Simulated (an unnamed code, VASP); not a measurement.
**One calculation of Hf, two programs**

Contents of POSCAR:

```
Hf
1.0
    3.2118839171      0.0000000000      0.0000000000
   -1.6059419585      2.7815730662      0.0000000000
    0.0000000000      0.0000000000      5.0591607666
Hf
2
Direct
    0.3333333333      0.6666666667      0.7500000000
    0.6666666667      0.3333333333      0.2500000000
```

INCAR.step1

```
PREC = Accurate ; ENCUT = 520
EDIFF = 1E-5 ; ISMEAR = 0
SIGMA = 0.05 ; LREAL = F
LASPH = T ; NELM = 80
ALGO = Normal ; ISIF = 2
LWAVE = T ; LCHARG = F
NBANDS = 17 ; GGA = PE
KPAR = 2
```

File INCAR.step2:

```
PREC = Accurate ; ENCUT = 520
EDIFF = 1E-7 ; ISMEAR = 0
SIGMA = 0.05 ; LREAL = F
LASPH = T ; NELM = 80
ALGO = Normal ; ISIF = 2
LWAVE = F ; LCHARG = F
GGA = PE ; LHFCALC = T
HFSCREEN = 0.2079 ; PRECFOCK = Normal
NBANDS = 17 ; ISTART = 1
KPAR = 2
```

The input KPOINTS:

```
Automatic mesh
0
Gamma
  8 8 4
```

Input for the unnamed code:

```yaml
crystal:
  lattice:
    - [3.2118839171, 0.0, 0.0]
    - [-1.6059419585, 2.7815730662, 0.0]
    - [0.0, 0.0, 5.0591607666]
  atoms:
    - { symbol: Hf, position: [0.3333333333, 0.6666666667, 0.75] }
    - { symbol: Hf, position: [0.6666666667, 0.3333333333, 0.25] }
basis:
  ecutwfc: 600
  ecutrho_ratio: 5
kpoints:
  mp_grid: { grid: [8, 8, 4] }
  band_path:
    path:
      - [[0.0, 0.0, 0.0], [0.5, 0.0, 0.0], [0.33333333, 0.33333333, 0.0], [0.0, 0.0, 0.0], [0.0, 0.0, 0.5], [0.5, 0.0, 0.5], [0.33333333, 0.33333333, 0.5], [0.0, 0.0, 0.5]]
      - [[0.5, 0.0, 0.5], [0.5, 0.0, 0.0]]
      - [[0.33333333, 0.33333333, 0.5], [0.33333333, 0.33333333, 0.0]]
    npoints: 4
hamiltonian:
  xc: hse06
scf:
  occupations: { method: gaussian, width: 0.05 }
  n_extra_bands: 10
output:
  forces: true
  stress: true
  eigenvalues: true
  populations: true
  dos: { projected: true, de: 0.02 }
  bader: false
```

Alike in both runs: task single point; functional HSE06; k mesh 8 × 8 × 4; occupations gaussian, width 0.05 eV; no spin polarisation.

|  | VASP | unnamed code |
| --- | --- | --- |
| version | VASP 6.6.1 | unnamed code |
| potentials or method | VASP PAW PBE potentials, release 64 (Hf_pv) | scalar-relativistic, plane waves, PAW |
| plane-wave cutoff (eV) | 520 | 600 |
| valence electrons in the cell | 20 | 52 |

|  | VASP | unnamed code | unnamed code less VASP |
| --- | --- | --- | --- |
| gap on the k mesh at the Fermi level (eV) | none | none | - |
| pressure (GPa) | -1.8 | 0.2 | +1.95 |
| traceless stress, the component that is largest in VASP (GPa) | -0.06 | 0.00 | +0.061 |

A gap of «none» marks a metal or a gap that the smearing closes. With one functional, cell and mesh, what is left measures potentials, basis and numerics. VASP's potentials hold 20 valence electrons a cell and the unnamed code's 52, so a difference there can come from the potentials and not from the codes. The unnamed code's warnings: filled band counts differ across k points, stress exchange threshold loose, stress scf threshold loose.

Neither program's run includes spin-orbit coupling.
